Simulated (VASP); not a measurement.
Input of a VASP 6.6.1 run:

The input INCAR:

```
  PREC = Accurate
  ENCUT = 600
  EDIFF = 1E-6
  ISMEAR = 0
  SIGMA = 0.1
  LREAL = F
  LASPH = T
  NELM = 120
  ALGO = Normal
  ISIF = 2
  LWAVE = F
  LCHARG = F
  GGA = PE
  NBANDS = 18
  GGA_COMPAT = F
```

The input KPOINTS:

```
regular mesh
0
Gamma
  6 6 4
```

Contents of POSCAR:

```
MgS3
1.0
    4.4273618474      0.0000000000      0.0000000000
   -2.2136809237      3.8342078316      0.0000000000
    0.0000000000      0.0000000000      5.0670738879
Mg S
1 3
Direct
    0.6666666667      0.3333333333      0.7168353867
    0.3333333333      0.6666666667      0.2165824212
    0.6666666667      0.3333333333      0.2167691071
    0.3333333333      0.6666666667      0.7161970850
```

Potentials or basis: VASP PAW PBE potentials, release 64 (Mg, S).

Launch:

```console
$ cat potpaw_PBE.64/Mg/POTCAR potpaw_PBE.64/S/POTCAR > POTCAR
$ mpirun -np 1 vasp_std > vasp.out
```

(1) What does it give for the pressure?

(2) Predict the largest force.

(3) Estimate the band gap on the k mesh.

Answers

(1) -0.1 GPa.

(2) 0.008 eV/Å.

(3) zero (bands 10 and 11 overlap by 1.58 eV).

Timing: the PBE single point behind this (4 atoms in its input) took 39 s (wall time) on one MPI rank of Intel Xeon 8259CL. The host was shared with other jobs.
